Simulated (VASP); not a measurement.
Input of a VASP 6.6.1 run:

INCAR

```
SYSTEM = SnO2
ALGO = Normal
EDIFF = 1E-6
ENCUT = 520
GGA = PE
ISIF = 2
ISMEAR = 0
LASPH = .True.
LCHARG = .False.
LREAL = .False.
LWAVE = .False.
NBANDS = 35
NELM = 60
PREC = Accurate
SIGMA = 0.05
```

Contents of KPOINTS:

```
k-points
0
Gamma
  6 6 8
  0 0 0
```

File POSCAR:

```
SnO2
1.0
    4.8023404495      0.0000000000      0.0000000000
    0.0000000000      4.8023540414      0.0000000000
    0.0000000000      0.0000000000      3.2723147823
Sn O
2 4
Direct
    0.5000000000      0.5000000000      0.5000000000
    0.0000000000      0.0000000000      0.0000000000
    0.2992491604      0.2993070528      0.0000000000
    0.7992491604      0.2006929472      0.5000000000
    0.2007508396      0.7993070528      0.5000000000
    0.7007508396      0.7006929472      0.0000000000
```

Potentials or basis: VASP PAW PBE potentials, release 64 (Sn_d, O).

Run with:

```console
$ cat potpaw_PBE.64/Sn_d/POTCAR potpaw_PBE.64/O/POTCAR > POTCAR
$ mpirun -np 1 vasp_std > vasp.out
```

(1) What does it give for the largest force?

(2) Predict the band gap on the k mesh.

(3) Predict the pressure.

## Answers

(1) 1.000 eV/Å.

(2) 0.47 eV.

(3) -0.5 GPa.

Caveat: semilocal functionals underestimate gaps, and a narrow one can read as zero; spin-orbit coupling is left out, which moves the levels of the heavy elements.

A run of the PBE single point behind this (6 atoms in its input) took 2 min of wall time on one MPI rank of Intel Xeon Platinum 8259CL (Skylake/Cascade Lake). The host was shared, so the time is rough.
